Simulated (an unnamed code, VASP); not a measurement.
# Two plane-wave programs on Zr

File INCAR:

```
PREC     = Accurate       # precision mode
ENCUT    = 500            # plane-wave cutoff, eV
EDIFF    = 1E-6           # SCF threshold, eV
ISMEAR   = 0              # smearing method
SIGMA    = 0.1            # smearing width, eV
LREAL    = False          # projectors in reciprocal space
LASPH    = True           # aspherical terms in the spheres
NELM     = 120            # most SCF steps
ALGO     = Normal         # electronic algorithm
ISIF     = 2              # what is computed and relaxed
LWAVE    = False          # write WAVECAR
LCHARG   = True           # write CHGCAR
GGA      = PE             # functional
LELF     = True           # ELF
LVHAR    = True         
NBANDS   = 19             # bands
GGA_COMPAT= False
```

Contents of KPOINTS:

```
Automatic mesh
0
Gamma
  6 6 4
```

The input POSCAR:

```
Zr
1.0
    3.1900000000      0.0000000000      0.0000000000
   -1.5950000000      2.7626210000      0.0000000000
    0.0000000000      0.0000000000      5.1100000000
Zr
2
Direct
    0.3333333000      0.6666667000      0.2500000000
    0.6666667000      0.3333333000      0.7500000000
```

Input for the unnamed code:

```yaml
crystal:
  lattice:
    - [3.19, 0.0, 0.0]
    - [-1.595, 2.762621, 0.0]
    - [0.0, 0.0, 5.11]
  atoms:
    - { symbol: Zr, position: [0.3333333, 0.6666667, 0.25] }
    - { symbol: Zr, position: [0.6666667, 0.3333333, 0.75] }
basis:
  ecutwfc: 420
kpoints:
  mp_grid: { grid: [6, 6, 4] }
hamiltonian:
  xc: pbe
  pseudopotentials: { kind: paw, paw: { folder: soft_1 } }
scf:
  occupations: { method: gaussian, width: 0.1 }
output:
  forces: true
  stress: true
  eigenvalues: true
```

Alike in both runs: task single point; functional PBE; k mesh 6 × 6 × 4; occupations gaussian, width 0.1 eV; no spin polarisation.

|  | VASP | unnamed code |
| --- | --- | --- |
| version | VASP 6.6.1 | unnamed code |
| potentials or method | VASP PAW PBE potentials, release 64 (Zr_sv) | scalar-relativistic, plane waves, PAW |
| plane-wave cutoff (eV) | 500 | 420 |
| valence electrons in the cell | 24 | 24 |

|  | VASP | unnamed code | unnamed code less VASP |
| --- | --- | --- | --- |
| gap on the k mesh at the Fermi level (eV) | none | none | - |
| pressure (GPa) | 3.6 | 3.6 | 0.00 |
| traceless stress, the component that is largest in VASP (GPa) | 0.30 | 0.30 | 0.000 |

A gap of «none» marks a metal or a gap that the smearing closes.

The k mesh is coarse, so the values compare programs but aren't converged.

How long it took:

- unnamed code: 0.91 s of wall time on 2 threads of an AMD EPYC 7R43 (Zen 3), started by `dft run input.yaml --threads 2 --pin off --max-ram 5120MiB --backend cpu --events-out ev --progress --plain --runs-dir out`.

Each time is that of a single run on a host shared with other jobs, which can slow it. A run may also have computed things that aren't shown. The unnamed code was a development build. These times show the scale of the cost.
